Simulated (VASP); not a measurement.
## BPF2: single point with PBE+D3(BJ)

Slab: BPF2, a slab with vacuum.

```xyz
4
Lattice="3.3452 0.0000 0.0000 -1.6726 2.8402 0.0000 0.0000 0.0000 32.0000" Properties=species:S:1:pos:R:3 pbc="T T T"
B     0.0000    1.8935   16.3093
P     1.6726    0.9535   15.6863
F     0.0000    1.8851   17.6938
F     1.6726    0.9483   14.0806
```

This cell differs from its parent crystal: strain along x +0.020, then relaxed in part.

```json
{
 "Program": "VASP 6.6.1",
 "Task": "single point",
 "Functional": "PBE",
 "Dispersion": "D3(BJ)",
 "Potentials or basis": "VASP PAW PBE potentials, release 64 (B, P, F)",
 "Cutoff": "520 eV",
 "k mesh": "9 × 9 × 1",
 "Occupations": "gaussian, width 0.02 eV",
 "Spin": "no spin polarisation",
 "Dipole correction": "yes",
 "Further INCAR settings": "ALGO = Normal; EDIFF = 1e-07; NBANDS = 19"
}
```

* Largest force: 0.233 eV/Å
* Band gap on the k mesh: 0.91 eV, direct
* Dispersion energy per atom: -0.097 eV
* Ionisation potential of the upper face: 7.32 eV

Forces in eV/Å, atoms in the order of the input:
```
B    0.000  0.006 -0.226
P    0.000  0.000  0.086
F    0.000 -0.004  0.233
F    0.000 -0.001 -0.093
```

Levels at points of the mesh, in eV from the valence-band top:
```tsv
k point	band 8	band 9	band 10	band 11	band 12	band 13	band 14	band 15
(0.00, 0.00, 0.00)	-4.59	-4.55	-0.12	0.00	0.91	4.63	4.78	5.59
```

Wall time 5 min on 1 thread of AMD EPYC 9R45 (Zen 5), with other jobs on the host, peak memory 0.47 GiB.

Caveat: the cell differs from its parent crystal (strain along x +0.020, then relaxed in part).
